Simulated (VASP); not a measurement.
Runs of VASP 6.6.1 on CdTe. The structure is that of space group F-43m (No. 216), or close to it. The cells are those of the table. 

```tsv
level	cell	k mesh	cutoff (eV)	gap on the mesh (eV)	pressure (GPa)
PBE	a = 4.680 Å, angles 60.0°, 2 atoms	6 × 6 × 6	500	0.58	0.1
r2SCAN	a = 4.680 Å, angles 60.0°, 2 atoms	10 × 10 × 10	550	1.07	(c)
r2SCAN	a = 4.669 Å, angles 60.0°, 2 atoms	10 × 10 × 10	550	1.09	(a)
PBE	a = 4.575 Å, angles 60.0°, 2 atoms	6 × 6 × 6	500	0.79	(b)
PBE	a = 4.533 Å, angles 60.0°, 2 atoms	6 × 6 × 6	500	0.87	4.4
```

Alike in all rows: task single point; potentials or basis VASP PAW PBE potentials, release 64 (Cd, Te); no spin polarisation; smearing gaussian 0.05 eV.

Estimate the missing entries.

(a) -0.7; (b) 3.0; (c) -1.0.

Caveats: spin-orbit coupling is left out, which moves the levels of the heavy elements; semilocal functionals underestimate gaps, and a narrow one can read as zero (at least some runs); the PAW data sets were made with another functional, which shifts forces and pressure a little (at least some runs); the cell stands under pressure (at least some runs).

A k mesh can miss the band edges, and the runs leave out spin-orbit coupling on Cd, Te.

Wall-clock times with 2 atoms in the input: PBE single point (3 runs), 8.3 to 16 s each; r2SCAN single point (2 runs), 96 s to 2.7 min each. They ran on one MPI rank of Intel Xeon 8481C. Launch command: `mpirun -np 1 vasp_std > vasp.out`. This isn't a like-for-like benchmark. The hosts were shared with other jobs, which can slow a run.
